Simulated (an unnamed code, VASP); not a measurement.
**Al in VASP and in the unnamed code**

```xyz
8
Lattice="-3.9827 3.9827 0.0000 -3.9827 0.0000 3.9827 0.0000 3.9827 3.9827" Properties=species:S:1:pos:R:3 pbc="T T T"
Al    0.0000   -0.0667    0.0000
Al   -1.9914    1.9914    0.0000
Al   -1.9914    0.0000    1.9914
Al    0.0000    1.9914    1.9914
Al   -3.9827    1.9914    1.9914
Al   -1.9914    3.9827    1.9914
Al   -1.9914    1.9914    3.9827
Al   -3.9827    3.9827    3.9827
```

Alike in both runs: task single point; functional revPBE; dispersion D3(BJ); k mesh 14 × 14 × 14; occupations gaussian, width 0.15 eV; no spin polarisation.

|  | VASP | unnamed code |
| --- | --- | --- |
| version | VASP 6.6.1 | unnamed code |
| potentials or method | VASP PAW PBE potentials, release 64 (Al) | scalar-relativistic, plane waves, PAW |
| plane-wave cutoff (eV) | 500 | 420 |
| valence electrons in the cell | 24 | 24 |

The unnamed code gave:

* gap on the k mesh at the Fermi level (eV): none
* pressure (GPa): -2.1
* rms of the force components (eV/Å): 0.097

Task: Estimate VASP's values.

Result: gap on the k mesh at the Fermi level (eV): none; pressure (GPa): -2.3; rms of the force components (eV/Å): 0.097.

VASP's potentials were made for PBE, not for revPBE. Atom by atom the forces differ by 0.000 eV/Å (rms over components). A gap of «none» marks a metal or a gap that the smearing closes.

Time and hardware:

- unnamed code: 13 s of wall time on 1 thread of an AMD EPYC 9R45 (Zen 5), started by `dft run input.yaml --threads 1 --pin off --max-ram 2560MiB --backend cpu --events-out ev --progress --plain --runs-dir out`.

Each run was timed once on a host shared with other jobs, which can slow it. A time includes anything else that the run computed. The unnamed code was a development build. These times show the scale of the cost.
